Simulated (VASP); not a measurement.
Crystal: Co.

```
Co
1.0
    -2.12011    2.12004    1.21278
     2.12004   -2.12011    1.21278
     2.12040    2.12040   -1.21290
Co
2
Direct
  0.99999 0.00001 0.00000
  0.75001 0.24999 0.50000
```

Base run:

```yaml
Program: VASP 6.6.1
Functional: r2SCAN
Potentials_or_basis: VASP PAW PBE potentials, release 64 (Co)
Cutoff: 520 eV
k_mesh: 15 × 15 × 10
Occupations: fermi-dirac, width 0.1 eV
Spin: no spin polarisation
```

Its results: band gap on the k mesh zero (bands 9 and 10 overlap by 1.37 eV); pressure 0.1 GPa.

Problem. The run is repeated on the same cell with these changes: k mesh from 15 × 15 × 10 to 17 × 17 × 12; further incar settings from ALGO = Normal; EDIFF = 1e-07; NBANDS = 16; ISYM = 0 to ALGO = Normal; EDIFF = 1e-06; NBANDS = 16. What comes out?

Solution. Band gap on the k mesh zero (bands 9 and 10 overlap by 1.41 eV); pressure 0.5 GPa.

Caveats: the PAW data sets were made with another functional, which shifts forces and pressure a little; the run has no spin polarisation.

Cost: of two timed runs behind this (r2SCAN single point; inputs of 2 atoms), the shorter took 6.3 min of wall time and the longer 6.9 min, on one MPI rank of Intel Xeon 6975P-C (Granite Rapids) or Intel Xeon Platinum 8488C (Sapphire Rapids). Launch command: `mpirun -np 1 vasp_std > vasp.out`. The hosts were shared with other jobs.
